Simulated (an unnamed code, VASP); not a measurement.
# Two plane-wave programs on Hg2SeO

```
O Hg Se
1.0
     4.07558    0.00000    0.00000
     0.00000    4.07558    0.00000
     0.00000    0.00000    5.51088
O Hg Se
1 2 1
Direct
  0.00000 0.00000 0.00000
  0.00000 0.50000 0.80509
  0.50000 0.00000 0.19491
  0.50000 0.50000 0.50000
```

Alike in both runs: task single point; functional PBEsol; k mesh 4 × 4 × 4; occupations fermi-dirac, width 0.02 eV; no spin polarisation.

```csv
,VASP,unnamed code
version,VASP 6.6.1,unnamed code
potentials or method,"VASP PAW PBE potentials, release 64 (O, Hg, Se)",plane waves
plane-wave cutoff (eV),600,420
valence electrons in the cell,36,62
```

|  | VASP | unnamed code | unnamed code less VASP |
| --- | --- | --- | --- |
| pressure (GPa) | -0.6 | -1.1 | -0.55 |
| rms of the force components (eV/Å) | 0.046 | 0.037 | -0.0089 |

VASP's potentials were made for PBE, not for PBEsol. With one functional, cell and mesh, what is left measures potentials, basis and numerics. VASP's potentials hold 36 valence electrons a cell and the unnamed code's 62, so a difference there can come from the potentials and not from the codes.

The k mesh is coarse, so the values compare programs but aren't converged. Neither program's run includes spin-orbit coupling.

Cost of the runs:

- unnamed code: 2.5 s of wall time on 4 threads (processor not recorded), started by `dft run input.yaml --threads 4 --pin off --max-ram 3686MiB --backend cpu --events-out ev --progress --plain --runs-dir out`.

Each time is that of a single run on a host shared with other jobs, which can slow it. A run may also have computed things that aren't shown. The unnamed code was a development build. These times show the scale of the cost.
